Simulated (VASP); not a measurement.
# GeCN2 (R-3m) in VASP: settings compared

Aim: see how the results for GeCN2 move with the level of theory and the settings. Levels: PBE-based global hybrid with 25 % exact exchange, PBE. Tasks: single point.

Everything below comes from runs of VASP 6.6.1. Logs are shortened: lines on timing, memory, paths and dates and some standing lists are left out, and cuts for length are marked.

### 1 The cell of the first run

The structure is trigonal, space group R-3m (No. 166). Conventional cell: a = 3.588 Å, b = 3.588 Å, c = 14.766 Å, α = 90.00°, β = 90.00°, γ = 120.00°. Within 3.3 Å of Ge (site symmetry -3m) lie 6 N at 2.40 Å and 6 C at 3.22 Å. N (site symmetry 3m) has 1 C at 1.24 Å within 1.7 Å. C (site symmetry -3m) has 2 N at 1.24 Å within 1.7 Å.

### 2 Single point, PBE-based global hybrid with 25 % exact exchange

File POSCAR:

```
GeCN2
1.0
    1.7937903697      1.0356453528      4.9219572124
   -1.7937903697      1.0356453528      4.9219572124
    0.0000000000     -2.0712907056      4.9219572124
Ge N C
1 2 1
Direct
    0.0000000000      0.0000000000      0.0000000000
    0.5839044000      0.5839044000      0.5839044000
    0.4160956000      0.4160956000      0.4160956000
    0.5000000000      0.5000000000      0.5000000000
```

File INCAR.step1:

```
PREC = Accurate
ENCUT = 640
EDIFF = 1E-5
ISMEAR = -1
SIGMA = 0.05
LREAL = F
LASPH = T
NELM = 120
ALGO = Normal
ISIF = 2
LWAVE = T
LCHARG = F
GGA = PE
NBANDS = 22
GGA_COMPAT = F
KPAR = 8
```

File INCAR.step2:

```
PREC = Accurate
ENCUT = 640
EDIFF = 1E-6
ISMEAR = -1
SIGMA = 0.05
LREAL = F
LASPH = T
NELM = 120
ALGO = Normal
ISIF = 2
LWAVE = F
LCHARG = F
GGA = PE
LHFCALC = T
AEXX = 0.25
PRECFOCK = Normal
ISTART = 1
NBANDS = 22
GGA_COMPAT = F
KPAR = 8
```

File KPOINTS:

```
regular mesh
0
Gamma
  5 5 5
```

Potentials or basis: VASP PAW PBE potentials, release 64 (Ge_d, N, C).

Command:

```sh
cat potpaw_PBE.64/Ge_d/POTCAR potpaw_PBE.64/N/POTCAR potpaw_PBE.64/C/POTCAR > POTCAR
cp INCAR.step1 INCAR
mpirun -np 8 vasp_std > vasp.out
cp INCAR.step2 INCAR
mpirun -np 8 vasp_std > vasp.out
```

OUTCAR:

```text
PREC = Accurate
   ENCUT = 640
   EDIFF = 1E-6
   ISMEAR = -1
   LREAL = F
   LASPH = T
   NELM = 120
   ISIF = 2
   GGA = PE
   LHFCALC = T
   AEXX = 0.25
   PRECFOCK = Normal
   ISTART = 1

 ion  position               nearest neighbor table
   1  0.000  0.000  0.000-
   2  0.584  0.584  0.584-   4 1.24
   3  0.416  0.416  0.416-   4 1.24
   4  0.500  0.500  0.500-   2 1.24   3 1.24

  LATTYP: Found a trigonal (rhomboedric) cell.
 ALAT       =     5.3400288377
 COS(alpha) =     0.7743235887

  Lattice vectors:

 A1 = (   1.7937903697,   1.0356453528,   4.9219572124)
 A2 = (  -1.7937903697,   1.0356453528,   4.9219572124)
 A3 = (   0.0000000000,  -2.0712907056,   4.9219572124)

Analysis of symmetry for initial positions (statically):
=====================================================================
 Subroutine PRICEL returns:
 Original cell was already a primitive cell.

 Routine SETGRP: Setting up the symmetry group for a
 trigonal (rhombohedral) supercell.

 Subroutine GETGRP returns: Found 12 space group operations
 (whereof 12 operations were pure point group operations)
 out of a pool of 12 trial point group operations.

The static configuration has the point symmetry D_3d.

Analysis of symmetry for dynamics (positions and initial velocities):
=====================================================================
 Subroutine PRICEL returns:
 Original cell was already a primitive cell.

 Routine SETGRP: Setting up the symmetry group for a
 trigonal (rhombohedral) supercell.

 Subroutine GETGRP returns: Found 12 space group operations
 (whereof 12 operations were pure point group operations)
 out of a pool of 12 trial point group operations.

The dynamic configuration has the point symmetry D_3d.

 Subroutine INISYM returns: Found 12 space group operations
 (whereof 12 operations are pure point group operations),
 and found     1 'primitive' translations

----------------------------------------------------------------------------------------

                                     Primitive cell

  volume of cell :      54.8620

  direct lattice vectors                    reciprocal lattice vectors
     1.793790370  1.035645353  4.921957212     0.278739371  0.160930251  0.067723737
    -1.793790370  1.035645353  4.921957212    -0.278739371  0.160930251  0.067723737
     0.000000000 -2.071290706  4.921957212     0.000000000 -0.321860502  0.067723737

  length of vectors
     5.340028838  5.340028838  5.340028838     0.328908327  0.328908327  0.328908327

  position of ions in fractional coordinates (direct lattice)
     0.000000000  0.000000000  0.000000000
     0.583904400  0.583904400  0.583904400
     0.416095600  0.416095600  0.416095600
     0.500000000  0.500000000  0.500000000

  ion indices of the primitive-cell ions
   primitive index   ion index
                 1           1
                 2           2
                 3           3
                 4           4

----------------------------------------------------------------------------------------

 KPOINTS: regular mesh

Automatic generation of k-mesh.
 Grid dimensions read from file:
 generate k-points for:    5    5    5

 Generating k-lattice:

  Cartesian coordinates                     Fractional coordinates (reciprocal lattice)
     0.055747874  0.032186050  0.013544747     0.200000000  0.000000000  0.000000000
    -0.055747874  0.032186050  0.013544747     0.000000000  0.200000000  0.000000000
     0.000000000 -0.064372100  0.013544747     0.000000000  0.000000000  0.200000000

  Length of vectors
     0.065781665  0.065781665  0.065781665

  Shift w.r.t. Gamma in fractional coordinates (k-lattice)
     0.000000000  0.000000000  0.000000000

 Subroutine IBZKPT returns following result:
 ===========================================

 Found     19 irreducible k-points:

 Following reciprocal coordinates:
            Coordinates               Weight
  0.000000  0.000000  0.000000      1.000000
  0.200000 -0.000000 -0.000000      6.000000
  0.400000 -0.000000 -0.000000      6.000000
  0.200000  0.200000 -0.000000      6.000000
  0.400000  0.200000 -0.000000     12.000000
 -0.400000  0.200000  0.000000     12.000000
[... 11 lines left out ...]
  0.400000  0.400000  0.400000      2.000000
 -0.400000  0.400000  0.400000      6.000000
   k-points           NKPTS =     19   k-points in BZ     NKDIM =    125   number of bands    NBANDS=     22
   number of dos      NEDOS =    301   number of ions     NIONS =      4
   total plane-waves  NPLWV = 110592
   dimension x,y,z NGX =    48 NGY =   48 NGZ =   48
   dimension x,y,z NGXF=    96 NGYF=   96 NGZF=   96
   ions per type =               1   2   1
   NGX,Y,Z   is equivalent  to a cutoff of  14.94, 14.94, 14.94 a.u.
   NGXF,Y,Z  is equivalent  to a cutoff of  29.89, 29.89, 29.89 a.u.
 SYSTEM =  unknown system
   PREC   = accura    normal or accurate (medium, high low for compatibility)
   ISTART =      1    job   : 0-new  1-cont  2-samecut
   ICHARG =      0    charge: 1-file 2-atom 10-const
   ISPIN  =      1    spin polarized calculation?
   LNONCOLLINEAR =      F non collinear calculations
   LSORBIT =      F    spin-orbit coupling
   LASPH  =      T    aspherical Exc in radial PAW
   ENCUT  =  640.0 eV  47.04 Ry    6.86 a.u.  11.02 11.02 11.02*2*pi/ulx,y,z
   NELM   =    120;   NELMIN=  2; NELMDL=  0     # of ELM steps
   EDIFF  = 0.1E-05   stopping-criterion for ELM
   LREAL  =      F    real-space projection
   EDIFFG = 0.1E-04   stopping-criterion for IOM
   NSW    =      0    number of steps for IOM
   IBRION =     -1    ionic relax: 0-MD 1-quasi-New 2-CG
   NFREE  =      0    steps in history (QN), initial steepest desc. (CG)
   ISIF   =      2    stress and relaxation
   ISYM   =      3    0-nonsym 1-usesym 2-fastsym
   POTIM  = 0.5000    time-step for ionic-motion
   TEBEG  =    0.0;   TEEND  =   0.0 temperature during run
   PSTRESS=    0.0 pullay stress
   NELECT =      28.0000    total number of electrons
   NUPDOWN=      -1.0000    fix difference up-down
   EMIN   =  10.00;   EMAX   =-10.00  energy-range for DOS
   EFERMI =   0.00;   METHOD = LEGACY
   ISMEAR =    -1;   SIGMA  =   0.05  broadening in eV -4-tet -1-fermi 0-gaus
   EFERMI_NEDOS =   21; number of points for ismear=-14 and -15
   IALGO  =     38    algorithm
   IMIX   =      1    mixing-type and parameters
     AMIX     =   0.40;   BMIX     =  1.00
     AMIX_MAG =   1.60;   BMIX_MAG =  1.00
  volume/ion in A,a.u.               =      13.72        92.56
  Fermi-wavevector in a.u.,A,eV,Ry     =   1.308289  2.472307 23.287992  1.711619
  Thomas-Fermi vector in A             =   2.438966
   LORBIT       =      0    0 simple, 1 ext, 2 COOP (PROOUT), +10 PAW based schemes
   GGA     = PE    functional components
   LHFCALC =     T    Hartree Fock is set to
   PRECFOCK=normal    Normal, Fast or Accurate (Low or Medium for compatibility)
   ENCUT4O =  -1.0   cutoff for four orbital integrals eV
   NKREDX  =     1    reduce k-point grid by
   NKREDY  =     1    reduce k-point grid by
   NKREDZ  =     1    reduce k-point grid by
   AEXX    =    0.2500 exact exchange contribution
   HFSCREEN=    0.0000 screening length (either q_TF or 0.3 A-1)
   HFSCREENC=   0.0000 screening length for correlation (either q_TF or 0.3 A-1)
   ENCUTFOCK=  -1.0 apply spherical cutoff to Coloumb kernel
   IVDW    =     0    specifies the selected vdW correction
   LEPSILON=     F    determine dielectric tensor
   LRPA    =     F    only Hartree local field effects (RPA)
 non-spin polarized calculation
  energy-cutoff  :      640.00
  volume of cell :       54.86
 maximum number of plane-waves:      2038
 NGX is ok and might be reduce to    48

 number of electron      28.0000003 magnetization

 Free energy of the ion-electron system (eV)
  ---------------------------------------------------
  ext. energy  EPLUGINS =         0.00000000
  ---------------------------------------------------
  free energy    TOTEN  =       -36.98488325 eV

  energy without entropy =      -36.98488325  energy(sigma->0) =      -36.98488325

 E-fermi :   3.7439     XC(G=0):  -7.6286

 val. band max:        2.5693114036   @ k =  -0.4000  -0.4000   0.2000
 cond. band min:       5.3652891500   @ k =   0.4000   0.4000   0.4000
 fundamental gap:      2.7959777464
 Fermi energy:         3.7438673269

 k-point     1 :       0.0000    0.0000    0.0000
  band No.  band energies     occupation
      1     -25.1823      2.00000
      2     -25.1823      2.00000
      3     -25.1754      2.00000
      4     -25.1668      2.00000
      5     -25.1668      2.00000
      6     -18.6749      2.00000
[... 14 lines left out ...]
     21      14.6707      0.00000
     22      15.2446      0.00000

 k-point     2 :       0.2000   -0.0000   -0.0000
  band No.  band energies     occupation
      1     -25.1871      2.00000
      2     -25.1791      2.00000
      3     -25.1725      2.00000
      4     -25.1683      2.00000
      5     -25.1656      2.00000
      6     -18.5509      2.00000
[... 14 lines left out ...]
     21      12.8884      0.00000
     22      15.8710      0.00000

 k-point     3 :       0.4000   -0.0000   -0.0000
  band No.  band energies     occupation
      1     -25.1958      2.00000
      2     -25.1767      2.00000
      3     -25.1732      2.00000
      4     -25.1645      2.00000
      5     -25.1607      2.00000
      6     -18.3392      2.00000
[... 14 lines left out ...]
     21      13.8683      0.00000
     22      16.4071      0.00000
[... 351 lines left out ...]
 k-point    18 :       0.4000    0.4000    0.4000
  band No.  band energies     occupation
      1     -25.1823      2.00000
      2     -25.1823      2.00000
      3     -25.1752      2.00000
      4     -25.1668      2.00000
      5     -25.1668      2.00000
      6     -18.4915      2.00000
[... 14 lines left out ...]
     21      14.7747      0.00000
     22      16.7048      0.00000

 k-point    19 :      -0.4000    0.4000    0.4000
  band No.  band energies     occupation
      1     -25.1874      2.00000
      2     -25.1790      2.00000
      3     -25.1724      2.00000
      4     -25.1684      2.00000
      5     -25.1656      2.00000
      6     -18.3867      2.00000
[... 14 lines left out ...]
     21      14.2940      0.00000
     22      15.2027      0.00000

------------------------ aborting loop because EDIFF is reached ----------------------------------------

  FORCE on cell =-STRESS in cart. coord.  units (eV):
  Direction    XX          YY          ZZ          XY          YZ          ZX
  --------------------------------------------------------------------------------------
  -------------------------------------------------------------------------------------
  Total       -0.2992061     -0.2992061     -2.7208065      0.0000000     -0.0000000     -0.0000000
  in kB       -8.7379416     -8.7379416    -79.4577772      0.0000000     -0.0000000     -0.0000000
  external PRESSURE =     -32.3112201 kB  Pullay stress =       0.0000000 kB

 VOLUME and BASIS-vectors are now :
 -----------------------------------------------------------------------------
  energy-cutoff  :      640.00
  volume of cell :       54.86
      direct lattice vectors                 reciprocal lattice vectors
     1.793790370  1.035645353  4.921957212     0.278739371  0.160930251  0.067723737
    -1.793790370  1.035645353  4.921957212    -0.278739371  0.160930251  0.067723737
     0.000000000 -2.071290706  4.921957212     0.000000000 -0.321860502  0.067723737

 POSITION                                       TOTAL-FORCE (eV/Angst)
 -----------------------------------------------------------------------------------
      0.00000      0.00000      0.00000        -0.000000      0.000000      0.000000
      0.00000      0.00000      8.62186         0.000000     -0.000000     -0.826491
      0.00000      0.00000      6.14401         0.000000      0.000000      0.826491
      0.00000      0.00000      7.38294         0.000000      0.000000      0.000000
 -----------------------------------------------------------------------------------
    total drift:                                0.000000      0.000000      0.000000

  FREE ENERGIE OF THE ION-ELECTRON SYSTEM (eV)
  ---------------------------------------------------
  free  energy   TOTEN  =       -36.9848832474 eV

  energy  without entropy=      -36.9848832474  energy(sigma->0) =      -36.98488325
```

Run time: 38 min. Hardware: 8 MPI ranks of Intel Xeon Platinum 8375C at 2.90GHz (Ice Lake), shared host; peak memory 0.37 GiB.

What came out:

* Free energy: -36.9849 eV
* Pressure: -3.2 GPa
* Largest force: 0.826 eV/Å
* Band gap on the k mesh: 2.80 eV (least direct gap 3.66 eV)

Forces in eV/Å, atoms in the order of the input:
```
Ge   0.000  0.000  0.000
N    0.000  0.000 -0.826
N    0.000  0.000  0.826
C    0.000  0.000  0.000
```

Stress tensor (GPa, compression positive):
```
-0.87  0.00  0.00
 0.00 -0.87  0.00
 0.00  0.00 -7.95
```

Caveat: the stress differs along the axes, from -8 to -1 GPa; the PAW data sets were made with another functional, which shifts forces and pressure a little. A k mesh can miss the band edges.

### 3 Single point, PBE

File INCAR:

```
  PREC = Accurate
  ENCUT = 600
  EDIFF = 1E-6
  ISMEAR = -1
  SIGMA = 0.03
  LREAL = F
  LASPH = T
  NELM = 120
  ALGO = Normal
  ISIF = 2
  LWAVE = F
  LCHARG = F
  GGA = PE
  NBANDS = 22
  GGA_COMPAT = F
```

KPOINTS is that of step 2.

POSCAR is that of step 2.

Potentials or basis: VASP PAW PBE potentials, release 64 (Ge_d, N, C).

Command:

```sh
cat potpaw_PBE.64/Ge_d/POTCAR potpaw_PBE.64/N/POTCAR potpaw_PBE.64/C/POTCAR > POTCAR
mpirun -np 1 vasp_std > vasp.out
```

OUTCAR:

```text
PREC = Accurate
   ENCUT = 600
   EDIFF = 1E-6
   ISMEAR = -1
   LREAL = F
   LASPH = T
   NELM = 120
   ISIF = 2
   GGA = PE

 ion  position               nearest neighbor table
   1  0.000  0.000  0.000-
   2  0.584  0.584  0.584-   4 1.24
   3  0.416  0.416  0.416-   4 1.24
   4  0.500  0.500  0.500-   2 1.24   3 1.24

  LATTYP: Found a trigonal (rhomboedric) cell.
 ALAT       =     5.3400288377
 COS(alpha) =     0.7743235887

  Lattice vectors:

 A1 = (   1.7937903697,   1.0356453528,   4.9219572124)
 A2 = (  -1.7937903697,   1.0356453528,   4.9219572124)
 A3 = (   0.0000000000,  -2.0712907056,   4.9219572124)

Analysis of symmetry for initial positions (statically):
=====================================================================
 Subroutine PRICEL returns:
 Original cell was already a primitive cell.

 Routine SETGRP: Setting up the symmetry group for a
 trigonal (rhombohedral) supercell.

 Subroutine GETGRP returns: Found 12 space group operations
 (whereof 12 operations were pure point group operations)
 out of a pool of 12 trial point group operations.

The static configuration has the point symmetry D_3d.

Analysis of symmetry for dynamics (positions and initial velocities):
=====================================================================
 Subroutine PRICEL returns:
 Original cell was already a primitive cell.

 Routine SETGRP: Setting up the symmetry group for a
 trigonal (rhombohedral) supercell.

 Subroutine GETGRP returns: Found 12 space group operations
 (whereof 12 operations were pure point group operations)
 out of a pool of 12 trial point group operations.

[... 110 lines left out ...]
   NUPDOWN=      -1.0000    fix difference up-down
   EMIN   =  10.00;   EMAX   =-10.00  energy-range for DOS
   EFERMI =   0.00;   METHOD = LEGACY
   ISMEAR =    -1;   SIGMA  =   0.03  broadening in eV -4-tet -1-fermi 0-gaus
   EFERMI_NEDOS =   21; number of points for ismear=-14 and -15
   IALGO  =     38    algorithm
   IMIX   =      4    mixing-type and parameters
     AMIX     =   0.40;   BMIX     =  1.00
     AMIX_MAG =   1.60;   BMIX_MAG =  1.00
  volume/ion in A,a.u.               =      13.72        92.56
  Fermi-wavevector in a.u.,A,eV,Ry     =   1.308289  2.472307 23.287992  1.711619
  Thomas-Fermi vector in A             =   2.438966
   LORBIT       =      0    0 simple, 1 ext, 2 COOP (PROOUT), +10 PAW based schemes
   GGA     = PE    functional components
   LHFCALC =     F    Hartree Fock is set to
   AEXX    =    0.0000 exact exchange contribution
   IVDW    =     0    specifies the selected vdW correction
   LEPSILON=     F    determine dielectric tensor
   LRPA    =     F    only Hartree local field effects (RPA)
 non-spin polarized calculation
  energy-cutoff  :      600.00
  volume of cell :       54.86
 maximum number of plane-waves:      1841
 NGX is ok and might be reduce to    48

 number of electron      28.0000003 magnetization

 Free energy of the ion-electron system (eV)
  ---------------------------------------------------
  ext. energy  EPLUGINS =         0.00000000
  ---------------------------------------------------
  free energy    TOTEN  =       -29.17303753 eV

  energy without entropy =      -29.17303753  energy(sigma->0) =      -29.17303753

 E-fermi :   3.9490     XC(G=0):  -9.6733

 val. band max:        3.2852401234   @ k =  -0.4000   0.4000   0.4000
 cond. band min:       4.7270127283   @ k =   0.4000   0.4000   0.4000
 fundamental gap:      1.4417726049
 Fermi energy:         3.9490287087

 k-point     1 :       0.0000    0.0000    0.0000
  band No.  band energies     occupation
      1     -21.2050      2.00000
      2     -21.2012      2.00000
      3     -21.2012      2.00000
      4     -21.1913      2.00000
      5     -21.1913      2.00000
      6     -15.7170      2.00000
[... 464 lines left out ...]
     21      13.2033      0.00000
     22      14.2202      0.00000

------------------------ aborting loop because EDIFF is reached ----------------------------------------

  FORCE on cell =-STRESS in cart. coord.  units (eV):
  Direction    XX          YY          ZZ          XY          YZ          ZX
  --------------------------------------------------------------------------------------
  -------------------------------------------------------------------------------------
  Total       -0.0648270     -0.0648270      0.1153185      0.0000000      0.0000000      0.0000000
  in kB       -1.8931927     -1.8931927      3.3677324      0.0000000      0.0000000      0.0000000
  external PRESSURE =      -0.1395510 kB  Pullay stress =       0.0000000 kB

 VOLUME and BASIS-vectors are now :
 -----------------------------------------------------------------------------
  energy-cutoff  :      600.00
  volume of cell :       54.86
      direct lattice vectors                 reciprocal lattice vectors
     1.793790370  1.035645353  4.921957212     0.278739371  0.160930251  0.067723737
    -1.793790370  1.035645353  4.921957212    -0.278739371  0.160930251  0.067723737
     0.000000000 -2.071290706  4.921957212     0.000000000 -0.321860502  0.067723737

 POSITION                                       TOTAL-FORCE (eV/Angst)
 -----------------------------------------------------------------------------------
      0.00000      0.00000      0.00000         0.000000     -0.000000     -0.000000
      0.00000      0.00000      8.62186         0.000000     -0.000000      0.074107
      0.00000      0.00000      6.14401         0.000000      0.000000     -0.074107
      0.00000      0.00000      7.38294         0.000000     -0.000000      0.000000
 -----------------------------------------------------------------------------------
    total drift:                                0.000000      0.000000     -0.000000

  FREE ENERGIE OF THE ION-ELECTRON SYSTEM (eV)
  ---------------------------------------------------
  free  energy   TOTEN  =       -29.1730375325 eV

  energy  without entropy=      -29.1730375324  energy(sigma->0) =      -29.17303753
```

It took 1.7 min on 1 thread of Oxide Virtual Turin-like, shared host; peak memory 0.29 GiB.

Results:

```yaml
Free_energy: -29.1730 eV
Pressure: 0.0 GPa
Largest_force: 0.074 eV/Å
Band_gap_on_the_k_mesh: 1.44 eV (least direct gap 2.21 eV)
```

Forces in eV/Å, atoms in the order of the input:
```
Ge   0.000  0.000  0.000
N    0.000  0.000  0.074
N    0.000  0.000 -0.074
C    0.000  0.000  0.000
```

A k mesh can miss the band edges.
